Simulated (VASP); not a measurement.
# Ta2Ge5Mo (P4/mmm) in VASP: single point with PBE

Aim: the single point of Ta2Ge5Mo with PBE.

Everything below comes from runs of VASP 6.6.1. Logs are shortened: lines on timing, memory, paths and dates and some standing lists are left out, and cuts for length are marked.

## 1. The cell of the first run

Symmetry: P4/mmm, No. 123, tetragonal system. The conventional cell has a = 3.606 Å, b = 3.606 Å, c = 10.885 Å, α = 90.00°, β = 90.00°, γ = 90.00°. Ta (site symmetry 4mm) has 5 Ta at 2.73 to 3.61 Å and 8 Ge at 2.77 to 2.89 Å within 3.7 Å. Within 3.4 Å of Ge (site symmetry 2mm) lie 4 Ge at 2.55 Å and 2 Mo at 2.68 Å and 2 Ta at 2.77 Å. Within 4.0 Å of Ge (site symmetry 4/mmm) lie 8 Ta at 2.89 Å and 12 Ge at 3.61 to 3.91 Å. Within 3.7 Å of Mo (site symmetry 4/mmm) lie 8 Ge at 2.68 Å and 4 Mo at 3.61 Å.

## 2. Single point, PBE

INCAR reads:

```
SYSTEM = Ta2Ge5Mo
PREC = Accurate ; ENCUT = 500
EDIFF = 1E-6 ; ISMEAR = 0
SIGMA = 0.1 ; LREAL = .False.
LASPH = .True. ; NELM = 120
ALGO = Normal ; ISIF = 2
LWAVE = .False. ; LCHARG = .False.
GGA = PE ; NBANDS = 63
GGA_COMPAT = .False.
```

KPOINTS reads:

```
Automatic mesh
0
Gamma
  8 8 4
  0 0 0
```

POSCAR reads:

```
Ta2Ge5Mo
1.0
    3.6061374004      0.0000000000      0.0000000000
    0.0000000000      3.6061374004      0.0000000000
    0.0000000000      0.0000000000     10.8849962593
Ta Ge Mo
2 5 1
Direct
    0.5000000000      0.5000000000      0.6253370086
    0.5000000000      0.5000000000      0.3746629914
    0.0000000000      0.5000000000      0.8183602723
    0.5000000000      0.0000000000      0.8183602723
    0.0000000000      0.5000000000      0.1816397277
    0.5000000000      0.0000000000      0.1816397277
    0.0000000000      0.0000000000      0.5000000000
    0.5000000000      0.5000000000      0.0000000000
```

Potentials or basis: VASP PAW PBE potentials, release 64 (Ta_pv, Ge_d, Mo_sv).

Launch:

```sh
$ cat potpaw_PBE.64/Ta_pv/POTCAR potpaw_PBE.64/Ge_d/POTCAR potpaw_PBE.64/Mo_sv/POTCAR > POTCAR
$ mpirun -np 1 vasp_std > vasp.out
```

OUTCAR:

```text
SYSTEM = Ta2Ge5Mo
   PREC = Accurate
   ENCUT = 500
   EDIFF = 1E-6
   ISMEAR = 0
   LREAL = .False.
   LASPH = .True.
   NELM = 120
   ISIF = 2
   GGA = PE

 ion  position               nearest neighbor table
   1  0.500  0.500  0.625-   2 2.73   3 2.77   4 2.77   4 2.77   3 2.77   7 2.89   7 2.89   7 2.89
                             7 2.89
   2  0.500  0.500  0.375-   1 2.73   5 2.77   6 2.77   6 2.77   5 2.77   7 2.89   7 2.89   7 2.89
                             7 2.89
   3  0.000  0.500  0.818-   4 2.55   4 2.55   4 2.55   4 2.55   8 2.68   8 2.68   1 2.77   1 2.77

   4  0.500  0.000  0.818-   3 2.55   3 2.55   3 2.55   3 2.55   8 2.68   8 2.68   1 2.77   1 2.77

   5  0.000  0.500  0.182-   6 2.55   6 2.55   6 2.55   6 2.55   8 2.68   8 2.68   2 2.77   2 2.77

   6  0.500  0.000  0.182-   5 2.55   5 2.55   5 2.55   5 2.55   8 2.68   8 2.68   2 2.77   2 2.77

   7  0.000  0.000  0.500-   1 2.89   2 2.89   1 2.89   2 2.89   1 2.89   2 2.89   1 2.89   2 2.89

   8  0.500  0.500  0.000-   3 2.68   4 2.68   5 2.68   6 2.68   4 2.68   6 2.68   3 2.68   5 2.68

  LATTYP: Found a simple tetragonal cell.
 ALAT       =     3.6061374004
 C/A-ratio  =     3.0184640935

  Lattice vectors:

 A1 = (   3.6061374004,   0.0000000000,   0.0000000000)
 A2 = (   0.0000000000,   3.6061374004,   0.0000000000)
 A3 = (   0.0000000000,   0.0000000000,  10.8849962593)

Analysis of symmetry for initial positions (statically):
=====================================================================
 Subroutine PRICEL returns:
 Original cell was already a primitive cell.

 Routine SETGRP: Setting up the symmetry group for a
 simple tetragonal supercell.

 Subroutine GETGRP returns: Found 16 space group operations
 (whereof 16 operations were pure point group operations)
 out of a pool of 16 trial point group operations.

The static configuration has the point symmetry D_4h.

Analysis of symmetry for dynamics (positions and initial velocities):
=====================================================================
 Subroutine PRICEL returns:
 Original cell was already a primitive cell.

 Routine SETGRP: Setting up the symmetry group for a
 simple tetragonal supercell.

 Subroutine GETGRP returns: Found 16 space group operations
 (whereof 16 operations were pure point group operations)
 out of a pool of 16 trial point group operations.

The dynamic configuration has the point symmetry D_4h.

 Subroutine INISYM returns: Found 16 space group operations
 (whereof 16 operations are pure point group operations),
 and found     1 'primitive' translations

----------------------------------------------------------------------------------------

                                     Primitive cell

  volume of cell :     141.5510

  direct lattice vectors                    reciprocal lattice vectors
     3.606137400  0.000000000  0.000000000     0.277305019  0.000000000  0.000000000
     0.000000000  3.606137400  0.000000000     0.000000000  0.277305019  0.000000000
     0.000000000  0.000000000 10.884996259     0.000000000  0.000000000  0.091869577

  length of vectors
     3.606137400  3.606137400 10.884996259     0.277305019  0.277305019  0.091869577

  position of ions in fractional coordinates (direct lattice)
     0.500000000  0.500000000  0.625337009
     0.500000000  0.500000000  0.374662991
     0.000000000  0.500000000  0.818360272
     0.500000000  0.000000000  0.818360272
     0.000000000  0.500000000  0.181639728
     0.500000000  0.000000000  0.181639728
     0.000000000  0.000000000  0.500000000
     0.500000000  0.500000000  0.000000000

  ion indices of the primitive-cell ions
   primitive index   ion index
                 1           1
                 2           2
                 3           3
                 4           4
                 5           5
                 6           6
                 7           7
                 8           8

----------------------------------------------------------------------------------------

 KPOINTS: Automatic mesh

Automatic generation of k-mesh.
 Grid dimensions read from file:
 generate k-points for:    8    8    4

 Generating k-lattice:

  Cartesian coordinates                     Fractional coordinates (reciprocal lattice)
     0.034663127  0.000000000  0.000000000     0.125000000  0.000000000  0.000000000
     0.000000000  0.034663127  0.000000000     0.000000000  0.125000000  0.000000000
     0.000000000  0.000000000  0.022967394     0.000000000  0.000000000  0.250000000

  Length of vectors
     0.034663127  0.034663127  0.022967394

  Shift w.r.t. Gamma in fractional coordinates (k-lattice)
     0.000000000  0.000000000  0.000000000

 Subroutine IBZKPT returns following result:
 ===========================================

 Found     45 irreducible k-points:

 Following reciprocal coordinates:
            Coordinates               Weight
  0.000000  0.000000  0.000000      1.000000
  0.125000  0.000000  0.000000      4.000000
  0.250000  0.000000  0.000000      4.000000
  0.375000  0.000000  0.000000      4.000000
  0.500000  0.000000  0.000000      2.000000
  0.125000  0.125000  0.000000      4.000000
[... 16 lines left out ...]
  0.375000  0.125000  0.250000     16.000000
  0.500000  0.125000  0.250000      8.000000
 [... further k-points ...]
   k-points           NKPTS =     45   k-points in BZ     NKDIM =     45   number of bands    NBANDS=     63
   number of dos      NEDOS =    301   number of ions     NIONS =      8
   total plane-waves  NPLWV =  62720
   dimension x,y,z NGX =    28 NGY =   28 NGZ =   80
   dimension x,y,z NGXF=    56 NGYF=   56 NGZF=  160
   ions per type =               2   5   1
   NGX,Y,Z   is equivalent  to a cutoff of  12.91, 12.91, 12.22 a.u.
   NGXF,Y,Z  is equivalent  to a cutoff of  25.82, 25.82, 24.44 a.u.
 SYSTEM =  Ta2Ge5Mo
   PREC   = accura    normal or accurate (medium, high low for compatibility)
   ISTART =      0    job   : 0-new  1-cont  2-samecut
   ICHARG =      2    charge: 1-file 2-atom 10-const
   ISPIN  =      1    spin polarized calculation?
   LNONCOLLINEAR =      F non collinear calculations
   LSORBIT =      F    spin-orbit coupling
   LASPH  =      T    aspherical Exc in radial PAW
   ENCUT  =  500.0 eV  36.75 Ry    6.06 a.u.   6.57  6.57 19.85*2*pi/ulx,y,z
   NELM   =    120;   NELMIN=  2; NELMDL= -5     # of ELM steps
   EDIFF  = 0.1E-05   stopping-criterion for ELM
   LREAL  =      F    real-space projection
   EDIFFG = 0.1E-04   stopping-criterion for IOM
   NSW    =      0    number of steps for IOM
   IBRION =     -1    ionic relax: 0-MD 1-quasi-New 2-CG
   NFREE  =      0    steps in history (QN), initial steepest desc. (CG)
   ISIF   =      2    stress and relaxation
   ISYM   =      2    0-nonsym 1-usesym 2-fastsym
   POTIM  = 0.5000    time-step for ionic-motion
   TEBEG  =    0.0;   TEEND  =   0.0 temperature during run
   PSTRESS=    0.0 pullay stress
   NELECT =     106.0000    total number of electrons
   NUPDOWN=      -1.0000    fix difference up-down
   EMIN   =  10.00;   EMAX   =-10.00  energy-range for DOS
   EFERMI =   0.00;   METHOD = LEGACY
   ISMEAR =     0;   SIGMA  =   0.10  broadening in eV -4-tet -1-fermi 0-gaus
   EFERMI_NEDOS =   21; number of points for ismear=-14 and -15
   IALGO  =     38    algorithm
   IMIX   =      4    mixing-type and parameters
     AMIX     =   0.40;   BMIX     =  1.00
     AMIX_MAG =   1.60;   BMIX_MAG =  1.00
  volume/ion in A,a.u.               =      17.69       119.40
  Fermi-wavevector in a.u.,A,eV,Ry     =   1.486640  2.809342 30.070220  2.210099
  Thomas-Fermi vector in A             =   2.599901
   LORBIT       =      0    0 simple, 1 ext, 2 COOP (PROOUT), +10 PAW based schemes
   GGA     = PE    functional components
   LHFCALC =     F    Hartree Fock is set to
   AEXX    =    0.0000 exact exchange contribution
   IVDW    =     0    specifies the selected vdW correction
   LEPSILON=     F    determine dielectric tensor
   LRPA    =     F    only Hartree local field effects (RPA)
 non-spin polarized calculation
 Gauss-broadening in eV      SIGMA  =   0.10
  energy-cutoff  :      500.00
  volume of cell :      141.55
 maximum number of plane-waves:      3640
 NGX is ok and might be reduce to    28

 number of electron     106.0000065 magnetization

 Free energy of the ion-electron system (eV)
  ---------------------------------------------------
  ext. energy  EPLUGINS =         0.00000000
  ---------------------------------------------------
  free energy    TOTEN  =       -55.14215517 eV

  energy without entropy =      -55.11595257  energy(sigma->0) =      -55.12905387

 E-fermi :   7.5370     XC(G=0): -11.9352

 val. band max:        7.5356715645   @ k =   0.1250   0.0000   0.0000
 cond. band min:       7.5595936025   @ k =   0.5000   0.0000   0.5000
 fundamental gap:      0.0239220380
 Fermi energy:         7.5370426843

 k-point     1 :       0.0000    0.0000    0.0000
  band No.  band energies     occupation
      1     -53.5545      2.00000
      2     -27.8115      2.00000
      3     -27.5939      2.00000
      4     -27.5939      2.00000
      5     -27.5661      2.00000
      6     -27.4428      2.00000
[... 55 lines left out ...]
     62      11.0607      0.00000
     63      11.1022      0.00000

 k-point     2 :       0.1250    0.0000    0.0000
  band No.  band energies     occupation
      1     -53.5540      2.00000
      2     -27.8104      2.00000
      3     -27.6033      2.00000
      4     -27.5932      2.00000
      5     -27.5645      2.00000
      6     -27.4551      2.00000
[... 55 lines left out ...]
     62      10.9336      0.00000
     63      11.2247      0.00000

 k-point     3 :       0.2500    0.0000    0.0000
  band No.  band energies     occupation
      1     -53.5529      2.00000
      2     -27.8077      2.00000
      3     -27.6258      2.00000
      4     -27.5916      2.00000
      5     -27.5605      2.00000
      6     -27.4846      2.00000
[... 1375 lines left out ...]
     62      10.6509      0.00000
     63      10.8914      0.00000

 k-point    24 :       0.5000    0.1250    0.2500
  band No.  band energies     occupation
      1     -53.5509      2.00000
      2     -27.8029      2.00000
      3     -27.6566      2.00000
      4     -27.5984      2.00000
      5     -27.5535      2.00000
      6     -27.5246      2.00000
[... 55 lines left out ...]
     62      10.4034      0.00000
     63      10.6117      0.00000

 [... further k-points ...]

------------------------ aborting loop because EDIFF is reached ----------------------------------------

  FORCE on cell =-STRESS in cart. coord.  units (eV):
  Direction    XX          YY          ZZ          XY          YZ          ZX
  --------------------------------------------------------------------------------------
  -------------------------------------------------------------------------------------
  Total        0.0913935      0.0913935      0.0993910      0.0000000      0.0000000     -0.0000000
  in kB        1.0344590      1.0344590      1.1249797      0.0000000      0.0000000     -0.0000000
  external PRESSURE =       1.0646326 kB  Pullay stress =       0.0000000 kB

 VOLUME and BASIS-vectors are now :
 -----------------------------------------------------------------------------
  energy-cutoff  :      500.00
  volume of cell :      141.55
      direct lattice vectors                 reciprocal lattice vectors
     3.606137400  0.000000000  0.000000000     0.277305019  0.000000000  0.000000000
     0.000000000  3.606137400  0.000000000     0.000000000  0.277305019  0.000000000
     0.000000000  0.000000000 10.884996259     0.000000000  0.000000000  0.091869577

 POSITION                                       TOTAL-FORCE (eV/Angst)
 -----------------------------------------------------------------------------------
      1.80307      1.80307      6.80679        -0.000000     -0.000000     -0.017379
      1.80307      1.80307      4.07821        -0.000000     -0.000000      0.017379
      0.00000      1.80307      8.90785         0.000000      0.000000     -0.003334
      1.80307      0.00000      8.90785        -0.000000     -0.000000     -0.003334
      0.00000      1.80307      1.97715        -0.000000      0.000000      0.003334
      1.80307      0.00000      1.97715        -0.000000     -0.000000      0.003334
      0.00000      0.00000      5.44250        -0.000000     -0.000000      0.000000
      1.80307      1.80307      0.00000        -0.000000     -0.000000      0.000000
 -----------------------------------------------------------------------------------
    total drift:                                0.000000      0.000000     -0.000000

  FREE ENERGIE OF THE ION-ELECTRON SYSTEM (eV)
  ---------------------------------------------------
  free  energy   TOTEN  =       -55.1421551675 eV

  energy  without entropy=      -55.1159525715  energy(sigma->0) =      -55.12905387
```

Run time: 8.9 min. Hardware: 1 thread of Oxide Virtual Turin-like, shared host; peak memory 0.42 GiB.

What came out:

```yaml
Free_energy: -55.1422 eV
Pressure: 0.1 GPa
Largest_force: 0.017 eV/Å
Band_gap_on_the_k_mesh: zero (bands 53 and 54 overlap by 0.19 eV)
```

Forces in eV/Å, atoms in the order of the input:
```
Ta   0.000  0.000 -0.017
Ta   0.000  0.000  0.017
Ge   0.000  0.000 -0.003
Ge   0.000  0.000 -0.003
Ge   0.000  0.000  0.003
Ge   0.000  0.000  0.003
Ge   0.000  0.000  0.000
Mo   0.000  0.000  0.000
```

Caveat: spin-orbit coupling is left out, which moves the levels of the heavy elements.

The gap in the log of VASP goes by the Fermi energy; the results here count the filled bands.